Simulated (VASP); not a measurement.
Here is a VASP 6.6.1 calculation.

Contents of INCAR:

```
SYSTEM = BiTe
PREC = Accurate ; ENCUT = 500
EDIFF = 1E-6 ; ISMEAR = -1
SIGMA = 0.02 ; LREAL = .FALSE.
LASPH = .TRUE. ; NELM = 120
ALGO = Normal ; ISIF = 2
LWAVE = .FALSE. ; LCHARG = .TRUE.
GGA = B5 ; ALDAX = 1.0
AGGAX = 1.0 ; AGGAC = 1.0
ALDAC = 0.0 ; LELF = .TRUE.
LVHAR = .TRUE. ; NBANDS = 18
GGA_COMPAT = .FALSE.
```

KPOINTS

```
Automatic mesh
0
G
  7 7 7
  0 0 0
```

File POSCAR:

```
BiTe
1.0
    0.0000000000      3.2564244654      3.2564244654
    3.2564244654      0.0000000000      3.2564244654
    3.2564244654      3.2564244654      0.0000000000
Bi Te
1 1
Direct
    0.0000000000      0.0000000000      0.0000000000
    0.5000000000      0.5000000000      0.5000000000
```

Potentials or basis: VASP PAW PBE potentials, release 64 (Bi_d, Te).

Command:

```sh
$ cat potpaw_PBE.64/Bi_d/POTCAR potpaw_PBE.64/Te/POTCAR > POTCAR
$ mpirun -np 1 vasp_std > vasp.out
```

Problem. Predict the band gap on the k mesh.

Solution. Zero (an odd number of electrons rules out a gap without spin polarisation).

Problem. What does it give for the pressure?

Solution. 3.6 GPa.

Caveat: the cell stands under pressure; the PAW data sets were made with another functional, which shifts forces and pressure a little; spin-orbit coupling is left out, which moves the levels of the heavy elements; an odd number of electrons without spin polarisation forces a metal; a magnetic or distorted state may lie lower.

Run time: the BLYP single point behind this (2 atoms in its input) needed 34 s (wall time) on one MPI rank of Intel Xeon 8481C. The host was shared with other jobs, which can slow a run.
